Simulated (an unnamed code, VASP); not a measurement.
# Two plane-wave programs on ZrO2

INCAR

```
SYSTEM = ZrO2
PREC = Accurate
ENCUT = 600
EDIFF = 1E-6
ISMEAR = 0
SIGMA = 0.02
LREAL = .False.
LASPH = .True.
NELM = 120
ALGO = Normal
ISIF = 2
LWAVE = .False.
LCHARG = .True.
GGA = PS
LELF = .True.
LVHAR = .True.
NBANDS = 60
GGA_COMPAT = .False.
```

File KPOINTS:

```
regular mesh
0
Gamma
  6 6 6
  0 0 0
```

File POSCAR:

```
ZrO2
1.0
    5.1277161562      0.0000000000     -0.0007812699
    0.0000000000      5.2114180847      0.0000000000
   -0.8827358182      0.0000000000      5.2215958650
Zr O
4 8
Direct
    0.2771541008      0.4567334412      0.7094740654
    0.7228458992      0.9567334412      0.7905259346
    0.7228458992      0.5432665588      0.2905259346
    0.2771541008      0.0432665588      0.2094740654
    0.4486448739      0.7422740292      0.9795251414
    0.5513551261      0.2422740292      0.5204748586
    0.5513551261      0.2577259708      0.0204748586
    0.4486448739      0.7577259708      0.4795251414
    0.0700359727      0.3365522185      0.3412834330
    0.9299640273      0.8365522185      0.1587165670
    0.9299640273      0.6634477815      0.6587165670
    0.0700359727      0.1634477815      0.8412834330
```

Input for the unnamed code:

```yaml
crystal:
  lattice:
    - [5.1277161562, 0.0, -0.0007812699]
    - [0.0, 5.2114180847, 0.0]
    - [-0.8827358182, 0.0, 5.221595865]
  atoms:
    - { symbol: Zr, position: [0.2771541008, 0.4567334412, 0.7094740654] }
    - { symbol: Zr, position: [0.7228458992, 0.9567334412, 0.7905259346] }
    - { symbol: Zr, position: [0.7228458992, 0.5432665588, 0.2905259346] }
    - { symbol: Zr, position: [0.2771541008, 0.0432665588, 0.2094740654] }
    - { symbol: O, position: [0.4486448739, 0.7422740292, 0.9795251414] }
    - { symbol: O, position: [0.5513551261, 0.2422740292, 0.5204748586] }
    - { symbol: O, position: [0.5513551261, 0.2577259708, 0.0204748586] }
    - { symbol: O, position: [0.4486448739, 0.7577259708, 0.4795251414] }
    - { symbol: O, position: [0.0700359727, 0.3365522185, 0.341283433] }
    - { symbol: O, position: [0.9299640273, 0.8365522185, 0.158716567] }
    - { symbol: O, position: [0.9299640273, 0.6634477815, 0.658716567] }
    - { symbol: O, position: [0.0700359727, 0.1634477815, 0.841283433] }
basis:
  ecutwfc: 600.0
kpoints:
  mp_grid: { grid: [6, 6, 6] }
hamiltonian:
  xc: pbesol
  pseudopotentials: { kind: paw, paw: { folder: soft_1 } }
scf:
  occupations: { method: gaussian, width: 0.02 }
output:
  forces: true
  stress: true
  eigenvalues: true
```

Alike in both runs: task single point; functional PBEsol; k mesh 6 × 6 × 6; occupations gaussian, width 0.02 eV; no spin polarisation.

|  | VASP | unnamed code |
| --- | --- | --- |
| version | VASP 6.6.1 | unnamed code |
| potentials or method | VASP PAW PBE potentials, release 64 (Zr_sv, O), cutoff 600 eV | scalar-relativistic, plane waves, PAW |
| valence electrons in the cell | 96 | 96 |

```csv
,VASP,unnamed code,unnamed code less VASP
gap on the k mesh at the Fermi level (eV),3.59,3.60,+0.009
least direct gap on the mesh (eV),3.66,3.67,+0.009
pressure (GPa),0.3,0.0,-0.30
rms of the force components (eV/Å),0.011,0.000,-0.0109
```

VASP's potentials were made for PBE, not for PBEsol, and the unnamed code warns of the same on its side. Atom by atom the forces differ by 0.011 eV/Å (rms over components).

How long it took:

- unnamed code: 4.9 s of wall time on 8 threads of an Intel Xeon 6975P-C (Granite Rapids), started by `dft run input.yaml --threads 8 --pin off --max-ram 20480MiB --backend cpu --events-out ev --progress --plain --runs-dir out`.

Each time is that of a single run on a host shared with other jobs, which can slow it. A run may also have computed things that aren't shown. The unnamed code was a development build.
